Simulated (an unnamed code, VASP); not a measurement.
## One calculation of SnS2, two programs

File INCAR:

```
SYSTEM = SnS2
PREC     = Accurate       ! precision mode
ENCUT    = 400            ! plane-wave cutoff, eV
EDIFF    = 1E-6           ! SCF threshold, eV
ISMEAR   = 0              ! smearing method
SIGMA    = 0.02           ! smearing width, eV
LREAL    = .FALSE.        ! projectors in reciprocal space
LASPH    = .TRUE.         ! aspherical terms in the spheres
NELM     = 120            ! most SCF steps
ALGO     = Normal         ! electronic algorithm
ISIF     = 2              ! what is computed and relaxed
LWAVE    = .FALSE.        ! write WAVECAR
LCHARG   = .TRUE.         ! write CHGCAR
LDIPOL   = .TRUE.       
IDIPOL   = 3            
DIPOL    = 0.5 0.5 0.500
GGA      = PE             ! functional
IVDW     = 12             ! dispersion correction
LELF     = .TRUE.         ! ELF
LVHAR    = .TRUE.       
LVACPOTAV= .TRUE.       
NBANDS   = 20             ! bands
GGA_COMPAT= .FALSE.      
NELMDL   = -8
```

Contents of KPOINTS:

```
Automatic mesh
0
G
  9 9 1
  0 0 0
```

Contents of POSCAR:

```
SnS2
1.0
    3.5910000000      0.0000000000      0.0000000000
   -1.7955000000      3.1098972250      0.0000000000
    0.0000000000      0.0000000000     31.9155374534
S Sn
2 1
Direct
    0.0000000000      0.0000000000      0.4535166283
    0.6666666667      0.3333333333      0.5465120856
    0.3333333333      0.6666666667      0.5000147042
```

Input for the unnamed code:

```yaml
crystal:
  lattice:
    - [3.591, 0.0, 0.0]
    - [-1.7955, 3.109897225, 0.0]
    - [0.0, 0.0, 31.9155374534]
  atoms:
    - { symbol: S, position: [0.0, 0.0, 0.4535166283] }
    - { symbol: Sn, position: [0.3333333333, 0.6666666667, 0.5000147042] }
    - { symbol: S, position: [0.6666666667, 0.3333333333, 0.5465120856] }
  periodic: [true, true, false]
basis:
  ecutwfc: 420
kpoints:
  mp_grid: { grid: [9, 9, 1] }
hamiltonian:
  xc: pbe
  dispersion: d3bj
scf:
  occupations: { method: gaussian, width: 0.02 }
output:
  forces: true
  stress: true
  eigenvalues: true
```

Alike in both runs: task single point; functional PBE; dispersion D3(BJ); k mesh 9 × 9 × 1; occupations gaussian, width 0.02 eV; no spin polarisation.

```csv
,VASP,unnamed code
version,VASP 6.6.1,unnamed code
potentials or method,"VASP PAW PBE potentials, release 64 (S, Sn_d), cutoff 400 eV","scalar-relativistic, plane waves, PAW"
valence electrons in the cell,26,26
```

```csv
,VASP,unnamed code,unnamed code less VASP
gap on the k mesh at the Fermi level (eV),1.66,1.66,0.000
least direct gap on the mesh (eV),1.96,1.96,0.000
rms of the force components (eV/Å),0.138,0.141,+0.0028
```

The unnamed code's warnings: structure snapped to symmetry.

How long it took:

- unnamed code: 4.7 s of wall time on 1 thread of an Intel Xeon Platinum 8488C (Sapphire Rapids), started by `dft run input.yaml --threads 1 --pin off --max-ram 3072MiB --backend cpu --events-out ev --progress --plain --runs-dir out`.

Each time is that of a single run on a shared host, so it is rough. A run may also have computed things that aren't shown. The unnamed code was a development build.
